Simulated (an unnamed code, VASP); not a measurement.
**Two plane-wave programs on Te2Mo2Pt**

INCAR

```
SYSTEM = Te2Mo2Pt
ALGO = Fast ; EDIFF = 1E-6
ENCUT = 520 ; GGA = PE
ISIF = 2 ; ISMEAR = 0
ISPIN = 2 ; LASPH = .TRUE.
LCHARG = .FALSE. ; LMAXMIX = 4
LORBIT = 11 ; LREAL = .FALSE.
LWAVE = .FALSE. ; MAGMOM = 0 0 1 1 0
NBANDS = 37 ; NELM = 150
PREC = Accurate ; SIGMA = 0.1
```

Contents of KPOINTS:

```
k-points
0
G
  6 6 2
  0 0 0
```

File POSCAR:

```
Te2Mo2Pt
1.0
    3.2023866641      0.0000000000      0.0000000000
   -1.6011933320      2.7733482038      0.0000000000
    0.0000000000      0.0000000000     12.3370967055
Te Mo Pt
2 2 1
Direct
    0.6666666667      0.3333333333      0.3298178000
    0.3333333333      0.6666666667      0.6701822000
    0.3333333333      0.6666666667      0.1706382406
    0.6666666667      0.3333333333      0.8293617594
    0.0000000000      0.0000000000      0.0000000000
```

Input for the unnamed code:

```yaml
crystal:
  lattice:
    - [3.2023866641, 0.0, 0.0]
    - [-1.601193332, 2.7733482038, 0.0]
    - [0.0, 0.0, 12.3370967055]
  atoms:
    - { symbol: Te, position: [0.6666666667, 0.3333333333, 0.3298178] }
    - { symbol: Te, position: [0.3333333333, 0.6666666667, 0.6701822] }
    - { symbol: Mo, position: [0.3333333333, 0.6666666667, 0.1706382406], spin: 1.0 }
    - { symbol: Mo, position: [0.6666666667, 0.3333333333, 0.8293617594], spin: 1.0 }
    - { symbol: Pt, position: [0.0, 0.0, 0.0] }
basis:
  ecutwfc: 420
kpoints:
  mp_grid: { grid: [6, 6, 2] }
hamiltonian:
  xc: pbe
scf:
  occupations: { method: gaussian, width: 0.1 }
  lower_state_search: "off"
output:
  forces: true
  stress: true
  eigenvalues: true
  populations: true
magnetization:
  spin_polarized: true
```

Alike in both runs: task single point; functional PBE; k mesh 6 × 6 × 2; occupations gaussian, width 0.1 eV; collinear spin.

|  | VASP | unnamed code |
| --- | --- | --- |
| version | VASP 6.6.1 | unnamed code |
| potentials or method | VASP PAW PBE potentials, release 64 (Te, Mo_sv, Pt) | scalar-relativistic, plane waves, PAW |
| plane-wave cutoff (eV) | 520 | 420 |
| valence electrons in the cell | 50 | 78 |

VASP gave:

| Quantity | Value |
| --- | --- |
| gap on the k mesh at the Fermi level (eV) | none |
| pressure (GPa) | 0.4 |
| traceless stress, the component that is largest in VASP (GPa) | 0.18 |
| rms of the force components (eV/Å) | 0.020 |
| net moment per atom (μB) | 0.00 |

Problem. Estimate the unnamed code's values.

Solution. gap on the k mesh at the Fermi level (eV): none; pressure (GPa): 0.5; traceless stress, the component that is largest in VASP (GPa): 0.21; rms of the force components (eV/Å): 0.023; net moment per atom (μB): 0.00.

Atom by atom the forces differ by 0.005 eV/Å (rms over components). A gap of «none» marks a metal or a gap that the smearing closes. VASP's potentials hold 50 valence electrons a cell and the unnamed code's 78, so a difference there can come from the potentials and not from the codes. The unnamed code's warnings: seeded moment not kept.

The k mesh is coarse, so the values compare programs but aren't converged. Neither program's run includes spin-orbit coupling.

Cost of the runs:

- unnamed code: 6.8 s of wall time on 1 thread of an Intel Xeon 6975P-C (Granite Rapids), started by `dft run input.yaml --threads 1 --pin off --max-ram 2560MiB --backend cpu --events-out ev --progress --plain --runs-dir out`.

Each time is that of a single run on a shared host, so it is rough. A run may also have computed things that aren't shown. The unnamed code was a development build.
